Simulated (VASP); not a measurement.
# Si16C16O (a cell with a defect) in VASP: further runs

Si16C16O (a cell with a defect) is run at these levels: PBE; tasks: single point.

All numbers are computed with VASP 6.6.1; they aren't measurements. Logs are shortened: lines on timing, memory, paths and dates and some standing lists are left out, and cuts for length are marked.

## 1. The cell of the first run

The cell holds a defect, 33 atoms: a = 7.586 Å, b = 7.586 Å, c = 7.586 Å, α = 109.47°, β = 109.47°, γ = 109.47°.

## 2. Single point, PBE

INCAR

```
PREC = Accurate
ENCUT = 520
EDIFF = 1E-6
ISMEAR = -1
SIGMA = 0.01
LREAL = Auto
LASPH = T
NELM = 120
ALGO = Normal
ISIF = 2
LWAVE = F
LCHARG = F
GGA = PE
NBANDS = 89
GGA_COMPAT = F
```

KPOINTS

```
Automatic mesh
0
Gamma
  1 1 1
  0.25 0.25 0.25
```

POSCAR

```
Si16C16O
1.0
   -4.3797050000      4.3797050000     -4.3797050000
    4.3797050000      4.3797050000      4.3797050000
    4.3797050000     -4.3797050000     -4.3797050000
Si C O
16 16 1
Direct
   -0.0012235984     -0.0053324368      0.7442159917
    0.0011134312      0.2436492869      0.4933137049
    0.0594046859      0.5534121590      0.2962158410
    0.0014470153      0.7453069328     -0.0036109738
    0.2588001932      0.0081524897      0.5014152780
    0.2524955448      0.2482877271      0.2483162679
    0.2516158052      0.4951626879     -0.0036060648
    0.2504232591      0.7443144002      0.7469801048
    0.4977989385     -0.0084740867      0.2377195496
    0.4824259853      0.2342379224     -0.0136692996
    0.5011541873      0.4931773944      0.7444261657
    0.5136158714      0.7522486104      0.5010015515
    0.7415579360     -0.0229513175     -0.0128830595
    0.7402497428      0.2341548118      0.7276176135
    0.7496029984      0.4949355036      0.4929878839
    0.7547442122      0.7463063152      0.2482969743
    0.0005456989     -0.0026072532     -0.0041336117
   -0.0003333558      0.2437714412      0.7432717500
    0.0014596874      0.4953269684      0.4949422393
    0.0148239436      0.7690361565      0.2594679322
    0.2413185363     -0.0113982563      0.7397445718
    0.2532675146      0.2504244007      0.4979234903
    0.2738143322      0.5075888673      0.2587040680
    0.2484860282      0.7421358288     -0.0081714408
    0.4954542600     -0.0107181876      0.4801200081
    0.4992799743      0.2438303493      0.2433826023
    0.5038034525      0.4940070165     -0.0041825876
    0.4952501367      0.7361015183      0.7402379841
    0.7502469915     -0.0068272863      0.2436399255
    0.6878503233      0.1814595960     -0.0638618354
    0.7497453596      0.4935736539      0.7426878066
    0.7559189489      0.7468525848      0.4974832780
   -0.1185404040      0.3806485825      0.0458109622
```

Potentials or basis: VASP PAW PBE potentials, release 64 (Si, C, O).

On the command line:

```console
$ cat potpaw_PBE.64/Si/POTCAR potpaw_PBE.64/C/POTCAR potpaw_PBE.64/O/POTCAR > POTCAR
$ mpirun -np 1 vasp_std > vasp.out
```

OUTCAR:

```text
PREC = Accurate
   ENCUT = 520
   EDIFF = 1E-6
   ISMEAR = -1
   LREAL = Auto
   LASPH = T
   NELM = 120
   ISIF = 2
   GGA = PE

 ion  position               nearest neighbor table
   1  0.999  0.995  0.744-  32 1.86  21 1.87  18 1.89  17 1.90  10 3.00  12 3.01  16 3.07  14 3.09
                            15 3.10   2 3.10  13 3.10   7 3.10   4 3.11   8 3.11   5 3.12   6 3.12
   2  0.001  0.244  0.493-  22 1.88  29 1.90  18 1.90  19 1.90   5 3.06  14 3.07   6 3.07  16 3.08
                             1 3.10  11 3.10   8 3.10  15 3.11   7 3.12   9 3.12  13 3.14
   3  0.059  0.553  0.296-  33 1.61  19 1.85  23 1.86  20 1.86   8 2.81  12 2.82   5 2.83   4 3.07
                             7 3.08  16 3.11   6 3.11
   4  0.001  0.745  0.996-  24 1.89  20 1.91  31 1.91  17 1.92  13 3.05   3 3.07   9 3.07   8 3.09
                            16 3.09  11 3.10   7 3.10   1 3.11   6 3.12  15 3.12   5 3.13
   5  0.259  0.008  0.501-  20 1.83  22 1.86  25 1.90  21 1.91   3 2.83  14 2.98  11 3.00  10 3.01
                             6 3.06   2 3.06   9 3.12   1 3.12  16 3.12   4 3.13
   6  0.252  0.248  0.248-  22 1.89  23 1.89  26 1.90  17 1.91  10 3.05   5 3.06  11 3.07   2 3.07
                            15 3.08   7 3.09   9 3.11   3 3.11   4 3.12  12 3.12   1 3.12
   7  0.252  0.495  0.996-  24 1.89  23 1.91  18 1.91  27 1.92  10 3.05   9 3.07   3 3.08   8 3.09
                             6 3.09   4 3.10   1 3.10  11 3.11   2 3.12  16 3.12  12 3.13
   8  0.250  0.744  0.747-  24 1.87  21 1.90  28 1.90  19 1.90   3 2.81  10 3.04   9 3.04  13 3.04
                             4 3.09   7 3.09   2 3.10  15 3.10  11 3.11   1 3.11
   9  0.498  0.992  0.238-  25 1.85  24 1.88  26 1.90  29 1.90  14 3.03   8 3.04  10 3.06  13 3.06
[... 16 lines left out ...]
  18  1.000  0.244  0.743-   1 1.89   2 1.90  14 1.91   7 1.91
  19  0.001  0.495  0.495-   3 1.85   8 1.90   2 1.90  15 1.90
  20  0.015  0.769  0.259-   5 1.83   3 1.86  16 1.89   4 1.91
  21  0.241  0.989  0.740-  10 1.85   1 1.87   8 1.90   5 1.91
  22  0.253  0.250  0.498-   5 1.86  11 1.86   2 1.88   6 1.89
[... 8 lines left out ...]
  31  0.750  0.494  0.743-  11 1.89  15 1.90  14 1.91   4 1.91
  32  0.756  0.747  0.497-  12 1.86   1 1.86  15 1.88  16 1.89
  33  0.881  0.381  0.046-  30 1.41   3 1.61  14 1.98

  LATTYP: Found a body centered cubic cell.
 ALAT       =     8.7594100000

  Lattice vectors:

 A1 = (  -4.3797050000,   4.3797050000,  -4.3797050000)
 A2 = (   4.3797050000,   4.3797050000,   4.3797050000)
 A3 = (   4.3797050000,  -4.3797050000,  -4.3797050000)

Analysis of symmetry for initial positions (statically):
=====================================================================
 Subroutine PRICEL returns:
 Original cell was already a primitive cell.

 Routine SETGRP: Setting up the symmetry group for a
 body centered cubic supercell.

 Subroutine GETGRP returns: Found  1 space group operations
 (whereof  1 operations were pure point group operations)
 out of a pool of 48 trial point group operations.

[... 165 lines left out ...]
   EMIN   =  10.00;   EMAX   =-10.00  energy-range for DOS
   EFERMI =   0.00;   METHOD = LEGACY
   ISMEAR =    -1;   SIGMA  =   0.01  broadening in eV -4-tet -1-fermi 0-gaus
   EFERMI_NEDOS =   21; number of points for ismear=-14 and -15
   IALGO  =     38    algorithm
   IMIX   =      4    mixing-type and parameters
     AMIX     =   0.40;   BMIX     =  1.00
     AMIX_MAG =   1.60;   BMIX_MAG =  1.00
  volume/ion in A,a.u.               =      10.18        68.72
  Fermi-wavevector in a.u.,A,eV,Ry     =   1.204976  2.277074 19.755198  1.451966
  Thomas-Fermi vector in A             =   2.340685
   LORBIT       =      0    0 simple, 1 ext, 2 COOP (PROOUT), +10 PAW based schemes
   GGA     = PE    functional components
   LHFCALC =     F    Hartree Fock is set to
   AEXX    =    0.0000 exact exchange contribution
   IVDW    =     0    specifies the selected vdW correction
   LEPSILON=     F    determine dielectric tensor
   LRPA    =     F    only Hartree local field effects (RPA)
 non-spin polarized calculation
  energy-cutoff  :      520.00
  volume of cell :      336.04
 maximum number of plane-waves:      9024
 NGX is ok and might be reduce to    56

 number of electron     133.9999998 magnetization

 Free energy of the ion-electron system (eV)
  ---------------------------------------------------
  ext. energy  EPLUGINS =         0.00000000
  ---------------------------------------------------
  free energy    TOTEN  =      -243.09363052 eV

  energy without entropy =     -243.09363052  energy(sigma->0) =     -243.09363052

 E-fermi :   8.1839     XC(G=0): -11.3758

 val. band max:        7.8853868135   @ k =   0.2500   0.2500   0.2500
 cond. band min:      10.9868134684   @ k =   0.2500   0.2500   0.2500
 fundamental gap:      3.1014266549
 Fermi energy:         8.1838531669

 k-point     1 :       0.2500    0.2500    0.2500
  band No.  band energies     occupation
      1     -13.4686      2.00000
      2      -6.3405      2.00000
      3      -6.0789      2.00000
      4      -6.0714      2.00000
      5      -5.4536      2.00000
      6      -4.4580      2.00000
[... 71 lines left out ...]
     78      12.5569      0.00000
     79      13.1854      0.00000
 [bands above 79 left out]

------------------------ aborting loop because EDIFF is reached ----------------------------------------

  FORCE on cell =-STRESS in cart. coord.  units (eV):
  Direction    XX          YY          ZZ          XY          YZ          ZX
  --------------------------------------------------------------------------------------
  -------------------------------------------------------------------------------------
  Total       13.9435781     15.2309079     14.1987158      8.7532717     -8.5684856     -8.0238328
  in kB       66.4798832     72.6175857     67.6963232     41.7336550    -40.8526363    -38.2558524
  external PRESSURE =      68.9312640 kB  Pullay stress =       0.0000000 kB

 VOLUME and BASIS-vectors are now :
 -----------------------------------------------------------------------------
  energy-cutoff  :      520.00
  volume of cell :      336.04
      direct lattice vectors                 reciprocal lattice vectors
    -4.379705000  4.379705000 -4.379705000     0.000000000  0.114162940 -0.114162940
     4.379705000  4.379705000  4.379705000     0.114162940  0.114162940  0.000000000
     4.379705000 -4.379705000 -4.379705000     0.114162940  0.000000000 -0.114162940

 POSITION                                       TOTAL-FORCE (eV/Angst)
 -----------------------------------------------------------------------------------
      3.24145      5.47125     -3.27744         0.000676     -0.002502      0.001052
      3.22280     -1.08858     -1.09833        -0.002320      0.005111      0.004742
      3.46094      1.38662      0.86627         0.043402      0.008564     -0.036207
      7.62178     -1.09333     -1.10600         0.007375     -0.002685     -0.004045
      1.09829     -1.02688     -3.29381        -0.008359      0.001002      0.009908
      1.06912      1.10573     -1.10598         0.005295      0.001077      0.001913
[... 25 lines left out ...]
      2.13912      4.40287     -2.21854         0.005406      0.001584     -0.003026
     -1.99277      5.32702     -2.39404        -0.020398      0.061079      0.010170
 -----------------------------------------------------------------------------------
    total drift:                                0.066417     -0.024004     -0.025101

  FREE ENERGIE OF THE ION-ELECTRON SYSTEM (eV)
  ---------------------------------------------------
  free  energy   TOTEN  =      -243.0936305218 eV

  energy  without entropy=     -243.0936305218  energy(sigma->0) =     -243.09363052
```

stdout:

```text
POSCAR found type information on POSCAR SiC O
 POSCAR found :  3 types and      33 ions
 scaLAPACK will be used
 LDA part: xc-table for (Slater+PW92), standard interpolation
 POSCAR, INCAR and KPOINTS ok, starting setup
 FFT: planning ... GRIDC
 FFT: planning ... GRID_SOFT
 FFT: planning ... GRID
 WAVECAR not read
 entering main loop
```

Run time: 82 s. Hardware: 1 thread of Intel Xeon (Emerald Rapids), shared host; peak memory 0.4 GiB.

Results:

| Item | Value |
| --- | --- |
| Free energy | -243.0936 eV |
| Pressure | 6.9 GPa |
| Largest force | 0.134 eV/Å |
| Band gap on the k mesh | 3.10 eV |

Forces in eV/Å, atoms in the order of the input:
```
Si   0.001 -0.003  0.001
Si  -0.002  0.005  0.005
Si   0.043  0.009 -0.036
Si   0.007 -0.003 -0.004
Si  -0.008  0.001  0.010
Si   0.005  0.001  0.002
Si   0.002 -0.002 -0.005
Si  -0.001 -0.003  0.000
Si   0.004 -0.002  0.000
Si  -0.001  0.009 -0.007
Si   0.001  0.000  0.000
Si  -0.013  0.001  0.004
Si   0.000  0.007 -0.004
Si  -0.005 -0.004  0.009
Si  -0.008  0.006  0.005
Si  -0.005  0.003 -0.007
C    0.006  0.001  0.003
C    0.007 -0.003  0.002
C    0.009  0.002 -0.005
C    0.014  0.009 -0.003
C   -0.001  0.015 -0.016
C    0.011 -0.003 -0.009
C    0.004  0.006 -0.012
C    0.000  0.003  0.002
C    0.000 -0.010 -0.004
C    0.000 -0.005  0.003
C   -0.008  0.002  0.002
C    0.013  0.012 -0.003
C   -0.005 -0.006  0.008
C   -0.052 -0.109  0.057
C   -0.004 -0.002 -0.004
C    0.005  0.002 -0.003
O   -0.020  0.061  0.010
```

Caveat: the k points lie up to 1.01 Å⁻¹ apart.

## 3. Single point, PBE

INCAR

```
  ALGO = Normal
  EDIFF = 1E-6
  ENCUT = 520
  GGA = PE
  GGA_COMPAT = F
  ISIF = 2
  ISMEAR = -1
  LASPH = T
  LCHARG = F
  LREAL = Auto
  LWAVE = F
  NBANDS = 89
  NELM = 120
  PREC = Accurate
  SIGMA = 0.01
```

KPOINTS is that of step 2.

POSCAR

```
Si16C16O
1.0
   -4.3797050000      4.3797050000     -4.3797050000
    4.3797050000      4.3797050000      4.3797050000
    4.3797050000     -4.3797050000     -4.3797050000
Si C O
16 16 1
Direct
   -0.0020832453     -0.0045654901      0.7390743212
   -0.0016606141      0.2428971814      0.4958674157
   -0.0010073738      0.4344130484      0.2364876173
   -0.0014691629      0.7535123941     -0.0133067181
    0.2558652923      0.0117662034      0.5031978181
    0.2540881178      0.2340759252      0.2418543030
    0.2480032331      0.4917324340     -0.0059113570
    0.2497961621      0.7438508986      0.7423641547
    0.4966979511     -0.0082688218      0.2424349357
    0.4998724800      0.2408599438     -0.0048901695
    0.5005292594      0.4951609755      0.7450676473
    0.4955590616      0.7382612528      0.4923799662
    0.7432952676     -0.0194312174     -0.0130700584
    0.7477803870      0.2416779212      0.7440061602
    0.7471765792      0.4921944515      0.4918453412
    0.7395315438      0.7504253140      0.2443181675
   -0.0018746696     -0.0019902025     -0.0160800785
   -0.0023113429      0.2446370246      0.7424463520
   -0.0017587943      0.4917316349      0.4928495184
   -0.0023104296      0.8054988863      0.2471859406
    0.2487337617     -0.0058965159      0.7431462850
    0.2521496311      0.2529411227      0.4981096900
    0.2590582014      0.4772871689      0.2435251918
    0.2483975519      0.7437269177     -0.0082840054
    0.4940708335     -0.0105895260      0.4910843310
    0.5020154325      0.2396990208      0.2441487497
    0.5005269761      0.4923372693     -0.0058683176
    0.4957365850      0.7381429799      0.7410105247
    0.7457336738     -0.0025571357      0.2441794596
    0.7387135663      0.2213283771     -0.0150052344
    0.7489198473      0.4938761857      0.7437615091
    0.7471409604      0.7428307386      0.4926542998
    0.0161207205      0.6187830002      0.1712087915
```

Potentials or basis: VASP PAW PBE potentials, release 64 (Si, C, O).

On the command line:

```console
$ cat potpaw_PBE.64/Si/POTCAR potpaw_PBE.64/C/POTCAR potpaw_PBE.64/O/POTCAR > POTCAR
$ mpirun -np 1 vasp_std > vasp.out
```

Run time: 99 s. Hardware: 1 thread of Intel Xeon 8481C, shared host; peak memory 0.4 GiB.

Results (log left out):

- Free energy: -243.0924 eV
- Pressure: 6.9 GPa
- Largest force: 0.126 eV/Å
- Band gap on the k mesh: 3.11 eV

Forces on the atoms (eV/Å):
```
Si   0.002  0.003  0.001
Si  -0.002 -0.001 -0.004
Si  -0.011 -0.014 -0.026
Si  -0.007  0.002  0.000
Si  -0.001  0.002  0.002
Si   0.003  0.005  0.005
Si   0.003 -0.006  0.004
Si   0.000  0.002 -0.003
Si   0.000  0.003  0.004
Si  -0.002  0.000 -0.003
Si   0.001  0.003  0.004
Si  -0.001 -0.002 -0.001
Si   0.002  0.004  0.002
Si  -0.001  0.002 -0.003
Si  -0.001 -0.001  0.003
Si   0.000  0.006 -0.001
C   -0.005  0.013  0.002
C    0.004  0.001 -0.004
C   -0.009  0.002  0.003
C    0.112  0.039  0.043
C    0.006  0.001  0.006
C   -0.002 -0.007 -0.006
C    0.004  0.003 -0.007
C    0.005  0.002  0.000
C   -0.003  0.001  0.003
C    0.000 -0.005 -0.002
C    0.001  0.004 -0.005
C   -0.003 -0.005 -0.003
C    0.006  0.000 -0.010
C   -0.008 -0.014  0.003
C    0.011  0.002  0.001
C    0.003  0.004  0.003
O   -0.105 -0.048 -0.013
```

Stress tensor (GPa, compression positive):
```
7.24 4.00 4.29
4.00 6.89 3.85
4.29 3.85 6.56
```

Levels at points of the mesh, in eV from the valence-band top:
| k point | band 64 | band 65 | band 66 | band 67 | band 68 | band 69 | band 70 | band 71 |
| --- | --- | --- | --- | --- | --- | --- | --- | --- |
| (0.25, 0.25, 0.25) | -0.38 | -0.36 | -0.07 | 0.00 | 3.11 | 3.64 | 3.66 | 3.73 |

Caveat: the k points lie up to 1.01 Å⁻¹ apart.

## 4. Single point, PBE

INCAR

```
ALGO = Normal ; EDIFF = 1E-6
ENCUT = 520 ; GGA = PE
GGA_COMPAT = F ; ISIF = 2
ISMEAR = -1 ; LASPH = T
LCHARG = F ; LREAL = Auto
LWAVE = F ; NBANDS = 89
NELM = 120 ; PREC = Accurate
SIGMA = 0.01
```

KPOINTS is that of step 3.

POSCAR

```
Si16C16O
1.0
   -4.3797050000      4.3797050000     -4.3797050000
    4.3797050000      4.3797050000      4.3797050000
    4.3797050000     -4.3797050000     -4.3797050000
Si C O
16 16 1
Direct
    0.0017149903     -0.0018615738      0.7520757510
    0.0039576354      0.2501938873      0.5026260145
    0.0618924956      0.5498514019      0.3103690796
    0.0036635897      0.7469078386      0.0007359685
    0.2530470230      0.0007665374      0.5015161304
    0.2541764011      0.2501914761      0.2524047067
    0.2550737023      0.5021328557      0.0056623183
    0.2612225689      0.7550287556      0.7650714234
    0.5036499129     -0.0018447710      0.2502279244
    0.4854801158      0.2406026150     -0.0079016601
    0.5003251990      0.4915575040      0.7487748668
    0.5165480238      0.7549962783      0.5096504188
    0.7428489785     -0.0186253076     -0.0086836203
    0.7437347928      0.2406667152      0.7340060060
    0.7572206894      0.5021251995      0.5035278200
    0.7522605068      0.7468758293      0.2521268339
    0.0022897796     -0.0032548257      0.0008864139
    0.0030150539      0.2496391866      0.7547643664
    0.0169303884      0.5129426432      0.5256502675
    0.0040149641      0.7486703716      0.2524774236
    0.2444981494     -0.0061374130      0.7461312733
    0.2509569695      0.2456187797      0.4994025129
    0.2770757522      0.5128804399      0.2653055977
    0.2557761360      0.7515681268      0.0074009830
    0.4977082454     -0.0060971991      0.4930368424
    0.5063234108      0.2496296436      0.2514415971
    0.5018347880      0.4973083746      0.0011208357
    0.4979964285      0.7339261569      0.7464597588
    0.7524162380     -0.0033067589      0.2507582266
    0.6902079582      0.1898213038     -0.0613484843
    0.7526809387      0.4973266091      0.7502964173
    0.7588776479      0.7515283414      0.5042172408
   -0.1135839558      0.2990080534      0.1353039835
```

On the command line:

```console
$ cat potpaw_PBE.64/Si/POTCAR potpaw_PBE.64/C/POTCAR potpaw_PBE.64/O/POTCAR > POTCAR
$ mpirun -np 1 vasp_std > vasp.out
```

Wall time 57 s (1 thread of Intel Xeon (Emerald Rapids), shared host); peak memory 0.4 GiB.

The run converged. Its results:

```yaml
Free_energy: -243.0959 eV
Pressure: 6.9 GPa
Largest_force: 0.125 eV/Å
Band_gap_on_the_k_mesh: 3.10 eV
```

Forces in eV/Å, atoms in the order of the input:
```
Si  -0.005 -0.003  0.001
Si  -0.005  0.004  0.005
Si   0.019  0.021 -0.026
Si  -0.002  0.002 -0.003
Si  -0.001 -0.003  0.002
Si   0.003 -0.003  0.004
Si   0.004  0.001  0.001
Si  -0.002 -0.005  0.000
Si  -0.003 -0.003 -0.001
Si  -0.006 -0.001 -0.003
Si  -0.001 -0.002  0.001
Si  -0.006 -0.003 -0.002
Si  -0.005 -0.003 -0.004
Si  -0.001 -0.006 -0.005
Si  -0.001  0.004 -0.001
Si   0.000 -0.002  0.000
C    0.005  0.003  0.007
C    0.000 -0.005  0.009
C    0.001  0.003 -0.002
C   -0.002 -0.004  0.006
C    0.007  0.009 -0.011
C    0.006  0.005  0.003
C    0.002  0.011 -0.003
C    0.000  0.005  0.006
C    0.011  0.003 -0.009
C    0.000 -0.003  0.003
C   -0.002  0.003  0.004
C   -0.002 -0.005 -0.011
C    0.006  0.003  0.009
C   -0.046 -0.043  0.108
C    0.003 -0.006  0.002
C    0.002  0.000 -0.003
O    0.021  0.026 -0.083
```

Stress tensor (GPa, compression positive):
```
 6.71  3.80 -4.12
 3.80  6.71 -4.11
-4.12 -4.11  7.29
```

Levels at points of the mesh, in eV from the valence-band top:
```
           k point  band 65  band 66  band 67  band 68  band 69  band 70
(0.25, 0.25, 0.25)    -0.37    -0.06     0.00     3.10     3.64     3.66
```

Caveat: the k points lie up to 1.01 Å⁻¹ apart.

## 5. Overview

| cell | gap on the mesh (eV) | pressure (GPa) | largest force (eV/Å) |
| --- | --- | --- | --- |
| as given, atomic positions A | 3.10 | 6.9 | 0.13 |
| as given, atomic positions B | 3.11 | 6.9 | 0.13 |
| as given, atomic positions C | 3.10 | 6.9 | 0.12 |

Alike in all rows: task single point; level PBE; potentials or basis VASP PAW PBE potentials, release 64 (Si, C, O); no spin polarisation; k mesh 1 × 1 × 1, shifted; cutoff (eV) 520; smearing fermi-dirac 0.01 eV.

Caveats: all runs use coarse meshes.

Total energies depend on the potentials used, so only differences within one code and one set of settings carry meaning.
